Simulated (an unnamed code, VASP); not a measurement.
**Two plane-wave programs on ZrB2**

```
Zr B
1.0
     3.13569    0.00000    0.00000
    -1.56785    2.71559    0.00000
     0.00000    0.00000    3.48632
Zr B
1 2
Direct
  0.00000 0.00000 0.00000
  0.33333 0.66667 0.50000
  0.66667 0.33333 0.50000
```

Alike in both runs: functional LDA; k mesh 9 × 9 × 6; occupations gaussian, width 0.1 eV; no spin polarisation.

The unnamed code relaxed the structure, and its values are those at the end. VASP's run is a single point on that final structure, the one shown.

|  | VASP | unnamed code |
| --- | --- | --- |
| version | VASP 6.6.1 | unnamed code |
| potentials or method | VASP PAW LDA potentials, release 64 (Zr_sv, B), cutoff 520 eV | scalar-relativistic, plane waves, PAW |
| valence electrons in the cell | 18 | 18 |

VASP gave:

* gap on the k mesh at the Fermi level (eV): none
* pressure (GPa): 0.3

Task: What did the unnamed code give for the same quantities?

Result: gap on the k mesh at the Fermi level (eV): none; pressure (GPa): -0.2.

LDA's correlation is that of Perdew and Zunger in VASP and of Perdew and Wang (1992) in the unnamed code. A gap of «none» marks a metal or a gap that the smearing closes.

How long it took:

- unnamed code: 2.3 s of wall time on 4 threads of an Intel Xeon Platinum 8559C (Emerald Rapids), started by `dft run input.yaml --threads 4 --pin off --max-ram 10240MiB --backend cpu --events-out ev --progress --plain --runs-dir out`.

Each time is that of a single run on a shared host, so it is rough. The unnamed code's time covers its whole relaxation, of 5 steps. The unnamed code was a development build.
